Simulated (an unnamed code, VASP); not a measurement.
# One calculation of TaS2, two programs

INCAR

```
SYSTEM = TaS2
ALGO     = Normal         ! electronic algorithm
DIPOL    = 0.5 0.5 0.326
EDIFF    = 1E-6           ! SCF threshold, eV
ENCUT    = 400            ! plane-wave cutoff, eV
GGA      = PE             ! functional
GGA_COMPAT= .FALSE.      
IDIPOL   = 3            
ISIF     = 2              ! what is computed and relaxed
ISMEAR   = 0              ! smearing method
LASPH    = .TRUE.         ! aspherical terms in the spheres
LCHARG   = .FALSE.        ! write CHGCAR
LDIPOL   = .TRUE.       
LREAL    = .FALSE.        ! projectors in reciprocal space
LWAVE    = .FALSE.        ! write WAVECAR
NBANDS   = 58             ! bands
NELM     = 120            ! most SCF steps
NELMDL   = -8           
PREC     = Accurate       ! precision mode
SIGMA    = 0.04           ! smearing width, eV
```

KPOINTS

```
k-points
0
G
  6 6 1
  0 0 0
```

File POSCAR:

```
TaS2
1.0
    6.7380861226      0.0000000000      0.0000000000
   -3.3690430613      5.8353537550      0.0000000000
    0.0000000000      0.0000000000     26.9200000000
S Ta
8 4
Direct
    0.3333333333      0.1666666667      0.2679527811
    0.3309035796      0.6654245496      0.2697422171
    0.8298359784      0.1666317248      0.2679443534
    0.8296639182      0.6630024790      0.2679709345
    0.3333290877      0.1666268930      0.3842054952
    0.3308956981      0.6654583941      0.3824430040
    0.8298456960      0.1666273472      0.3842146602
    0.8296880539      0.6630354754      0.3841876549
    0.1598598876      0.3232978616      0.3260989550
    0.1599260215      0.8365636953      0.3260946323
    0.6642735422      0.3319365388      0.3260942756
    0.6730217543      0.8365677842      0.3260975385
```

Input for the unnamed code:

```yaml
crystal:
  lattice:
    - [6.7380861226, 0.0, 0.0]
    - [-3.3690430613, 5.835353755, 0.0]
    - [0.0, 0.0, 26.92]
  atoms:
    - { symbol: S, position: [0.3333333333, 0.1666666667, 0.2679527811] }
    - { symbol: S, position: [0.3309035796, 0.6654245496, 0.2697422171] }
    - { symbol: S, position: [0.8298359784, 0.1666317248, 0.2679443534] }
    - { symbol: S, position: [0.8296639182, 0.663002479, 0.2679709345] }
    - { symbol: Ta, position: [0.1598598876, 0.3232978616, 0.326098955] }
    - { symbol: Ta, position: [0.1599260215, 0.8365636953, 0.3260946323] }
    - { symbol: Ta, position: [0.6642735422, 0.3319365388, 0.3260942756] }
    - { symbol: Ta, position: [0.6730217543, 0.8365677842, 0.3260975385] }
    - { symbol: S, position: [0.3333290877, 0.166626893, 0.3842054952] }
    - { symbol: S, position: [0.3308956981, 0.6654583941, 0.382443004] }
    - { symbol: S, position: [0.829845696, 0.1666273472, 0.3842146602] }
    - { symbol: S, position: [0.8296880539, 0.6630354754, 0.3841876549] }
basis:
  ecutwfc: 420
kpoints:
  mp_grid: { grid: [6, 6, 1] }
hamiltonian:
  xc: pbe
  pseudopotentials: { kind: paw, paw: { folder: soft_1 } }
scf:
  occupations: { method: gaussian, width: 0.04 }
  n_extra_bands: 10
  max_iter: 160
output:
  forces: true
  eigenvalues: true
  write_density: true
  write_potential: true
  elf: true
  volumetric_format: npy
efield:
  axis: 3
  dipole_correction: true
```

Alike in both runs: task single point; functional PBE; k mesh 6 × 6 × 1; occupations gaussian, width 0.04 eV; no spin polarisation.

|  | VASP | unnamed code |
| --- | --- | --- |
| version | VASP 6.6.1 | unnamed code |
| potentials or method | VASP PAW PBE potentials, release 64 (S, Ta_pv), cutoff 400 eV | scalar-relativistic, plane waves, PAW |
| valence electrons in the cell | 92 | 100 |

|  | VASP | unnamed code | unnamed code less VASP |
| --- | --- | --- | --- |
| gap on the k mesh at the Fermi level (eV) | none | none | - |
| rms of the force components (eV/Å) | 0.006 | 0.004 | -0.0017 |

A gap of «none» marks a metal or a gap that the smearing closes. With one functional, cell and mesh, what is left measures potentials, basis and numerics. VASP's potentials hold 92 valence electrons a cell and the unnamed code's 100, so a difference there can come from the potentials and not from the codes. The unnamed code's warnings: xc potential rough in thin density.

Spin-orbit coupling is off throughout.

Run times:

- unnamed code: 30 s of wall time on 4 threads of an Intel Xeon Platinum 8559C (Emerald Rapids), started by `dft run input.yaml --threads 4 --pin off --max-ram 12288MiB --backend cpu --events-out ev --progress --plain --runs-dir out`.

Each time is that of a single run on a host shared with other jobs, which can slow it. A time includes anything else that the run computed. The unnamed code was a development build. These times show the scale of the cost.
